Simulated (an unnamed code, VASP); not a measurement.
KCl: VASP beside the unnamed code

```
K Cl
1.0
     0.00000    3.45891    3.45891
     3.45891    0.00000    3.45891
     3.45891    3.45891    0.00000
K Cl
1 1
Direct
  0.00000 0.00000 0.00000
  0.25000 0.25000 0.25000
```

Alike in both runs: task electric field gradients; functional PBE; k mesh 11 × 11 × 11; occupations fermi-dirac, width 0.03 eV; no spin polarisation.

|  | VASP | unnamed code |
| --- | --- | --- |
| version | VASP 6.6.1 | unnamed code |
| potentials or method | VASP PAW PBE potentials, release 64 (K_sv, Cl) | PAW with the unnamed code's default frozen-core files, scalar-relativistic |
| plane-wave cutoff (eV) | 520 | 420 |
| valence electrons in the cell | 16 | 16 |

```csv
,VASP,unnamed code,unnamed code less VASP
gap on the k mesh at the Fermi level (eV),4.86,4.86,+0.001
pressure (GPa),0.9,0.8,-0.02
```

With one functional, cell and mesh, what is left measures potentials, basis and numerics.
